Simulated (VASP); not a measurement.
Wanted: the native input for a VASP 6.6.1 run.

* Task: relaxation of cell and atoms
* Functional: PBE
* Potentials or basis: VASP PAW PBE potentials, release 64 (Mg)
* Cutoff: 600 eV
* k mesh: 6 × 6 × 6
* Occupations: gaussian, width 0.02 eV
* Spin: no spin polarisation
* Dipole correction: no
* Further INCAR settings: ALGO = Normal; EDIFF = 1e-07; IBRION = 2; EDIFFG = -0.025; NSW = 90; ISIF = 3

The structure of Mg lies in POSCAR:

```
Mg
1.0
    5.2990472204      0.0000000000      0.0000000000
   -2.6495236102      4.5891095087      0.0000000000
    0.0000000000      0.0000000000      4.9966375793
Mg
1
Direct
    0.0000000000      0.0000000000      0.5000000000
```

This isn't the form of Mg at room conditions, which is hcp.

This cell differs from its parent crystal: atoms taken out.

These files were run (other wordings do the same):

INCAR

```
PREC     = Accurate       # precision mode
ENCUT    = 600            # plane-wave cutoff, eV
EDIFF    = 1E-7           # SCF threshold, eV
ISMEAR   = 0              # smearing method
SIGMA    = 0.02           # smearing width, eV
LREAL    = False          # projectors in reciprocal space
LASPH    = True           # aspherical terms in the spheres
NELM     = 120            # most SCF steps
ALGO     = Normal         # electronic algorithm
ISIF     = 3              # what is computed and relaxed
LWAVE    = False          # write WAVECAR
LCHARG   = False          # write CHGCAR
GGA      = PE             # functional
IBRION   = 2              # ionic algorithm
NSW      = 90             # ionic steps
EDIFFG   = -0.025         # ionic threshold
GGA_COMPAT= False        
NELMIN   = 4
```

KPOINTS

```
Automatic mesh
0
Gamma
  6 6 6
```

Potentials or basis: VASP PAW PBE potentials, release 64 (Mg).

Launch:

```console
$ cat potpaw_PBE.64/Mg/POTCAR > POTCAR
$ mpirun -np 1 vasp_std > vasp.out
```

It gave:

The relaxed volume is 25.29 Å³/atom, the relaxed cell is a = 3.074 Å, b = 3.074 Å, c = 3.091 Å, α = 90.00°, β = 90.00°, γ = 120.00° and the space group after relaxing (to 0.1 Å) is P6/mmm (No. 191). The energy gained by relaxing is 1216.5 meV/atom and the ionic steps are 12. The pressure after relaxing is 0.0 GPa and the band gap on the k mesh is zero (bands 1 and 2 overlap by 5.23 eV).

Caveat: the cell differs from its parent crystal (atoms taken out); the volume moved by over 15 % at a fixed basis, so the end points are rough.

Wall time 2.6 min on 1 thread of Intel Xeon 8259CL, on a shared host, peak memory 0.3 GiB.
